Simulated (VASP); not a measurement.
# GaN in VASP: single point with r2SCAN

Aim: the single point of GaN with r2SCAN.

Program: VASP 6.6.1. These are calculated values, not measurements. Logs are shortened: lines on timing, memory, paths and dates and some standing lists are left out, and cuts for length are marked.

### Step 1. The cell of the first run

The typed cell holds 12 atoms: a = 3.187 Å, b = 3.187 Å, c = 15.721 Å, α = 84.18°, β = 84.18°, γ = 60.00°.

### Step 2. Single point, r2SCAN

POSCAR

```
GaN
1.0
    2.2535006075     -2.2535006075      0.0000000000
    2.2535006075      0.0000000000     -2.2535006075
   10.5161859350      8.2629106775      8.2629106775
Ga N
6 6
Direct
    0.6458465267      0.6458465267      0.0624666667
   -0.2985701400     -0.2985701400      0.8958000000
    0.2569631933      0.2569631933      0.2291333333
    0.4791965267      0.4791965267      0.5624666667
   -0.1319201400     -0.1319201400      0.3958000000
    0.0903131933      0.0903131933      0.7291333333
    0.5208590267      0.5208590267      0.4374666667
    0.9097423600      0.9097423600      0.2708000000
    0.1319756933      0.1319756933      0.6041333333
    0.3542090267      0.3542090267      0.9374666667
   -0.2569076400     -0.2569076400      0.7708000000
    0.2986256933      0.2986256933      0.1041333333
```

INCAR.step1

```
ALGO = Normal
EDIFF = 1E-4
ENCUT = 520
GGA = PE
ISMEAR = 0
LASPH = T
LCHARG = F
LREAL = F
LWAVE = T
NBANDS = 66
NELM = 60
PREC = Accurate
SIGMA = 0.05
```

INCAR.step2

```
ALGO = Normal
EDIFF = 1E-7
ENCUT = 520
ISIF = 2
ISMEAR = 0
ISTART = 1
LASPH = T
LCHARG = T
LELF = T
LMIXTAU = T
LREAL = F
LVHAR = T
LWAVE = F
METAGGA = R2SCAN
NBANDS = 66
NELM = 60
PREC = Accurate
SIGMA = 0.05
```

KPOINTS

```
k-points
0
Gamma
  10 10 2
```

Potentials or basis: VASP PAW PBE potentials, release 64 (Ga_d, N).

Run with:

```console
$ cat potpaw_PBE.64/Ga_d/POTCAR potpaw_PBE.64/N/POTCAR > POTCAR
$ cp INCAR.step1 INCAR
$ mpirun -np 1 vasp_std > vasp.out
$ cp INCAR.step2 INCAR
$ mpirun -np 1 vasp_std > vasp.out
```

OUTCAR:

```text
EDIFF = 1E-7
   ENCUT = 520
   ISIF = 2
   ISMEAR = 0
   ISTART = 1
   LASPH = T
   LREAL = F
   METAGGA = R2SCAN
   NELM = 60
   PREC = Accurate

 ion  position               nearest neighbor table
   1  0.646  0.646  0.062-  12 1.95  12 1.95  12 1.95   2 2.60
   2  0.701  0.701  0.896-  10 1.95  11 1.95  10 1.95  10 1.95   1 2.60
   3  0.257  0.257  0.229-   8 1.95  12 1.95   8 1.95   8 1.95
   4  0.479  0.479  0.562-   9 1.95   9 1.95   7 1.95   9 1.95
   5  0.868  0.868  0.396-   7 1.95   8 1.95   7 1.95   7 1.95
   6  0.090  0.090  0.729-  11 1.95   9 1.95  11 1.95  11 1.95
   7  0.521  0.521  0.437-   5 1.95   4 1.95   5 1.95   5 1.95
   8  0.910  0.910  0.271-   3 1.95   5 1.95   3 1.95   3 1.95
   9  0.132  0.132  0.604-   4 1.95   4 1.95   6 1.95   4 1.95
  10  0.354  0.354  0.937-   2 1.95   2 1.95   2 1.95
  11  0.743  0.743  0.771-   6 1.95   2 1.95   6 1.95   6 1.95
  12  0.299  0.299  0.104-   1 1.95   1 1.95   3 1.95   1 1.95

  LATTYP: Found a trigonal (rhomboedric) cell.
 ALAT       =    15.7207363806
 COS(alpha) =     0.9794520407

  Lattice vectors:

 A1 = (  10.5161859350,   8.2629106775,   8.2629106775)
 A2 = (   8.2626853275,  10.5164112850,   8.2629106775)
 A3 = (   8.2626853275,   8.2629106775,  10.5164112850)

Analysis of symmetry for initial positions (statically):
=====================================================================
 Subroutine PRICEL returns:
 Original cell was already a primitive cell.

 Routine SETGRP: Setting up the symmetry group for a
 trigonal (rhombohedral) supercell.

 Subroutine GETGRP returns: Found  2 space group operations
 (whereof  2 operations were pure point group operations)
 out of a pool of 12 trial point group operations.

The static configuration has the point symmetry C_1h.

Analysis of symmetry for dynamics (positions and initial velocities):
=====================================================================
 Subroutine PRICEL returns:
 Original cell was already a primitive cell.

 Routine SETGRP: Setting up the symmetry group for a
 trigonal (rhombohedral) supercell.

 Subroutine GETGRP returns: Found  2 space group operations
 (whereof  2 operations were pure point group operations)
 out of a pool of 12 trial point group operations.

The dynamic configuration has the point symmetry C_1h.

 Subroutine INISYM returns: Found  2 space group operations
 (whereof  2 operations are pure point group operations),
 and found     1 'primitive' translations

----------------------------------------------------------------------------------------

                                     Primitive cell

  volume of cell :     137.3265

  direct lattice vectors                    reciprocal lattice vectors
     2.253500607 -2.253500607  0.000000000     0.135592745 -0.308161296  0.135592745
     2.253500607  0.000000000 -2.253500607     0.135592745  0.135592745 -0.308161296
    10.516185935  8.262910678  8.262910678     0.036979503  0.036979503  0.036979503

  length of vectors
     3.186931122  3.186931122 15.720736381     0.362952020  0.362952020  0.064050379

  position of ions in fractional coordinates (direct lattice)
     0.645846527  0.645846527  0.062466667
     0.701429860  0.701429860  0.895800000
     0.256963193  0.256963193  0.229133333
     0.479196527  0.479196527  0.562466667
     0.868079860  0.868079860  0.395800000
     0.090313193  0.090313193  0.729133333
     0.520859027  0.520859027  0.437466667
     0.909742360  0.909742360  0.270800000
     0.131975693  0.131975693  0.604133333
     0.354209027  0.354209027  0.937466667
     0.743092360  0.743092360  0.770800000
     0.298625693  0.298625693  0.104133333

  ion indices of the primitive-cell ions
   primitive index   ion index
                 1           1
[... 40 lines left out ...]
|           W    W  A    A  R    R  N    N  II  N    N   GGGG   !!!           |
|                                                                             |
|     Your reciprocal lattice and k-lattice belong to different lattice       |
|     classes:                                                                |
|                                                                             |
|        The reciprocal lattice is rhombohedral (trigonal),                   |
|        whereas your k-lattice is base-centered monoclinic.                  |
|                                                                             |
|     Results are often still useful ...                                      |
|                                                                             |
 -----------------------------------------------------------------------------

 WARNING: IBZKPT: internal override: KBLOWUP is changed to .FALSE.
      ... skipping the blow-up phase ...

 Subroutine IBZKPT returns following result:
 ===========================================

 Found     62 irreducible k-points:

 Following reciprocal coordinates:
            Coordinates               Weight
  0.000000  0.000000  0.000000      1.000000
  0.100000  0.000000 -0.000000      4.000000
  0.200000  0.000000 -0.000000      4.000000
  0.300000  0.000000  0.000000      4.000000
  0.400000  0.000000 -0.000000      4.000000
  0.500000  0.000000  0.000000      2.000000
[... 16 lines left out ...]
  0.300000  0.300000 -0.000000      2.000000
  0.400000  0.300000 -0.000000      4.000000
 [... further k-points ...]
   k-points           NKPTS =     62   k-points in BZ     NKDIM =     62   number of bands    NBANDS=     66
   number of dos      NEDOS =    301   number of ions     NIONS =     12
   total plane-waves  NPLWV =  69120
   dimension x,y,z NGX =    24 NGY =   24 NGZ =  120
   dimension x,y,z NGXF=    48 NGYF=   48 NGZF=  240
   ions per type =               6   6
   NGX,Y,Z   is equivalent  to a cutoff of  12.52, 12.52, 12.69 a.u.
   NGXF,Y,Z  is equivalent  to a cutoff of  25.04, 25.04, 25.38 a.u.
 SYSTEM =  unknown system
   PREC   = accura    normal or accurate (medium, high low for compatibility)
   ISTART =      1    job   : 0-new  1-cont  2-samecut
   ICHARG =      0    charge: 1-file 2-atom 10-const
   ISPIN  =      1    spin polarized calculation?
   LNONCOLLINEAR =      F non collinear calculations
   LSORBIT =      F    spin-orbit coupling
   LASPH  =      T    aspherical Exc in radial PAW
   ENCUT  =  520.0 eV  38.22 Ry    6.18 a.u.   5.93  5.93 29.23*2*pi/ulx,y,z
   NELM   =     60;   NELMIN=  2; NELMDL=  0     # of ELM steps
   EDIFF  = 0.1E-06   stopping-criterion for ELM
   LREAL  =      F    real-space projection
   EDIFFG = 0.1E-05   stopping-criterion for IOM
   NSW    =      0    number of steps for IOM
   IBRION =     -1    ionic relax: 0-MD 1-quasi-New 2-CG
   NFREE  =      0    steps in history (QN), initial steepest desc. (CG)
   ISIF   =      2    stress and relaxation
   ISYM   =      2    0-nonsym 1-usesym 2-fastsym
   POTIM  = 0.5000    time-step for ionic-motion
   TEBEG  =    0.0;   TEEND  =   0.0 temperature during run
   PSTRESS=    0.0 pullay stress
   NELECT =     108.0000    total number of electrons
   NUPDOWN=      -1.0000    fix difference up-down
   EMIN   =  10.00;   EMAX   =-10.00  energy-range for DOS
   EFERMI =   0.00;   METHOD = LEGACY
   ISMEAR =     0;   SIGMA  =   0.05  broadening in eV -4-tet -1-fermi 0-gaus
   EFERMI_NEDOS =   21; number of points for ismear=-14 and -15
   IALGO  =     38    algorithm
   IMIX   =      4    mixing-type and parameters
     AMIX     =   0.40;   BMIX     =  1.00
     AMIX_MAG =   1.60;   BMIX_MAG =  1.00
  volume/ion in A,a.u.               =      11.44        77.23
  Fermi-wavevector in a.u.,A,eV,Ry     =   1.511117  2.855596 31.068543  2.283473
  Thomas-Fermi vector in A             =   2.621216
   LORBIT       =      0    0 simple, 1 ext, 2 COOP (PROOUT), +10 PAW based schemes
   METAGGA = R2SCAN    functional components
   LHFCALC =     F    Hartree Fock is set to
   AEXX    =    0.0000 exact exchange contribution
   IVDW    =     0    specifies the selected vdW correction
   LEPSILON=     F    determine dielectric tensor
   LRPA    =     F    only Hartree local field effects (RPA)
 non-spin polarized calculation
 Gauss-broadening in eV      SIGMA  =   0.05
  energy-cutoff  :      520.00
  volume of cell :      137.33
 maximum number of plane-waves:      3734
   NGX = 11   NGY = 11   NGZ = 59

 number of electron     107.9999968 magnetization

 Free energy of the ion-electron system (eV)
  ---------------------------------------------------
  ext. energy  EPLUGINS =         0.00000000
  ---------------------------------------------------
  free energy    TOTEN  =      -129.25972185 eV

  energy without entropy =     -129.25972185  energy(sigma->0) =     -129.25972185

 E-fermi :   5.6336     XC(G=0): -12.6586

 val. band max:        5.3909427396   @ k =   0.1000   0.1000  -0.0000
 cond. band min:       6.5168524742   @ k =   0.0000   0.0000   0.0000
 fundamental gap:      1.1259097345
 Fermi energy:         5.6335511321

 k-point     1 :       0.0000    0.0000    0.0000
  band No.  band energies     occupation
      1     -11.9303      2.00000
      2     -11.5033      2.00000
      3     -11.2627      2.00000
      4     -10.9505      2.00000
      5     -10.7082      2.00000
      6     -10.3332      2.00000
[... 1645 lines left out ...]
     65      13.8840      0.00000
     66      14.0183      0.00000

 [... further k-points ...]

------------------------ aborting loop because EDIFF is reached ----------------------------------------

  FORCE on cell =-STRESS in cart. coord.  units (eV):
  Direction    XX          YY          ZZ          XY          YZ          ZX
  --------------------------------------------------------------------------------------
  -------------------------------------------------------------------------------------
  Total        0.0521308      0.0512483      0.0512483      2.8395096      2.8427018      2.8395101
  in kB        0.6082065      0.5979098      0.5979098     33.1283369     33.1655809     33.1283427
  external PRESSURE =       0.6013420 kB  Pullay stress =       0.0000000 kB

 VOLUME and BASIS-vectors are now :
 -----------------------------------------------------------------------------
  energy-cutoff  :      520.00
  volume of cell :      137.33
      direct lattice vectors                 reciprocal lattice vectors
     2.253500607 -2.253500607  0.000000000     0.135592745 -0.308161296  0.135592745
     2.253500607  0.000000000 -2.253500607     0.135592745  0.135592745 -0.308161296
    10.516185935  8.262910678  8.262910678     0.036979503  0.036979503  0.036979503

 POSITION                                       TOTAL-FORCE (eV/Angst)
 -----------------------------------------------------------------------------------
      3.56774     -0.93926     -0.93926         0.172616      0.171628      0.171628
     12.58174      5.82124      5.82124        -0.601654     -0.606003     -0.606003
      3.56774      1.31424      1.31424         0.200510      0.208024      0.208024
      8.07474      3.56774      3.56774         0.093213      0.091858      0.091858
      8.07474      1.31424      1.31424         0.099837      0.094359      0.094359
      8.07474      5.82124      5.82124         0.103875      0.112152      0.112152
      6.94799      2.44099      2.44099        -0.094375     -0.094020     -0.094020
      6.94799      0.18749      0.18749        -0.059231     -0.060329     -0.060329
      6.94799      4.69449      4.69449        -0.097334     -0.098173     -0.098173
     11.45499      6.94799      6.94799        -0.209907     -0.210231     -0.210231
     11.45499      4.69449      4.69449        -0.146204     -0.147367     -0.147367
      2.44099      0.18749      0.18749         0.538653      0.538102      0.538102
 -----------------------------------------------------------------------------------
    total drift:                               -0.074134     -0.070254     -0.070254

  FREE ENERGIE OF THE ION-ELECTRON SYSTEM (eV)
  ---------------------------------------------------
  free  energy   TOTEN  =      -129.2597218494 eV

  energy  without entropy=     -129.2597218494  energy(sigma->0) =     -129.25972185
```

Run time: 27 min. Hardware: 1 thread of Intel Xeon Platinum 8488C (Sapphire Rapids), shared host; peak memory 0.52 GiB.

What came out:

- Free energy: -129.2597 eV
- Pressure: 0.1 GPa
- Largest force: 1.047 eV/Å
- Band gap on the k mesh: 1.13 eV, indirect (least direct gap 1.13 eV)

Forces in eV/Å, atoms in the order of the input:
```
Ga   0.173  0.172  0.172
Ga  -0.602 -0.606 -0.606
Ga   0.201  0.208  0.208
Ga   0.093  0.092  0.092
Ga   0.100  0.094  0.094
Ga   0.104  0.112  0.112
N   -0.094 -0.094 -0.094
N   -0.059 -0.060 -0.060
N   -0.097 -0.098 -0.098
N   -0.210 -0.210 -0.210
N   -0.146 -0.147 -0.147
N    0.539  0.538  0.538
```

Stress tensor (GPa, compression positive):
```
0.06 3.31 3.31
3.31 0.06 3.32
3.31 3.32 0.06
```

Levels at points of the mesh, in eV from the valence-band top:
```tsv
k point	band 51	band 52	band 53	band 54	band 55	band 56	band 57	band 58
(0.00, 0.00, 0.00)	-0.43	-0.14	-0.14	-0.01	1.13	2.81	3.38	4.44
(0.50, 0.00, 0.00)	-2.02	-1.58	-1.27	-0.42	2.29	3.63	4.40	4.96
(0.50, 0.50, 0.00)	-1.74	-1.67	-1.23	-0.50	2.32	3.59	4.28	5.19
(0.00, 0.00, 0.50)	-0.47	-0.47	-0.13	-0.13	1.49	2.47	3.78	4.09
(0.50, 0.00, 0.50)	-1.74	-1.67	-1.23	-0.50	2.32	3.59	4.28	5.19
(0.50, 0.50, 0.50)	-2.02	-1.58	-1.27	-0.42	2.29	3.63	4.40	4.96
```

Caveat: the PAW data sets were made with another functional, which shifts forces and pressure a little.
